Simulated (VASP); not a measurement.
A run of VASP 6.6.1:

INCAR

```
PREC     = Accurate       # precision mode
ENCUT    = 600            # plane-wave cutoff, eV
EDIFF    = 1E-6           # SCF threshold, eV
ISMEAR   = 0              # smearing method
SIGMA    = 0.15           # smearing width, eV
LREAL    = False          # projectors in reciprocal space
LASPH    = True           # aspherical terms in the spheres
NELM     = 120            # most SCF steps
ALGO     = Normal         # electronic algorithm
ISIF     = 2              # what is computed and relaxed
LWAVE    = False          # write WAVECAR
LCHARG   = False          # write CHGCAR
GGA      = PE             # functional
NBANDS   = 43             # bands
GGA_COMPAT= False
```

KPOINTS

```
Automatic mesh
0
Gamma
  2 2 2
```

POSCAR

```
Bi3SbO3
1.0
    5.5408844480      0.0000000000      0.0000000000
    0.0000000000      5.5408844480      0.0000000000
    0.0000000000      0.0000000000      5.5408844480
Sb Bi O
1 3 3
Direct
    0.0000000000      0.0000000000      0.0000000000
    0.5000000000      0.0000000000      0.0000000000
    0.0000000000      0.5000000000      0.0000000000
    0.0000000000      0.0000000000      0.5000000000
    0.5000000000      0.0000000000      0.5000000000
    0.5000000000      0.5000000000      0.0000000000
    0.0000000000      0.5000000000      0.5000000000
```

Potentials or basis: VASP PAW PBE potentials, release 64 (Sb, Bi_d, O).

The run is started by

```bash
$ cat potpaw_PBE.64/Sb/POTCAR potpaw_PBE.64/Bi_d/POTCAR potpaw_PBE.64/O/POTCAR > POTCAR
$ mpirun -np 1 vasp_std > vasp.out
```

Hardware: 1 thread of Intel Xeon 8481C (shared host).

**Question.** How long does it take, and how much memory?

**Answer.** It took 78 s on 1 thread of Intel Xeon 8481C (shared host), peak memory 0.33 GiB. Counts: scf iterations 18, k points 4.
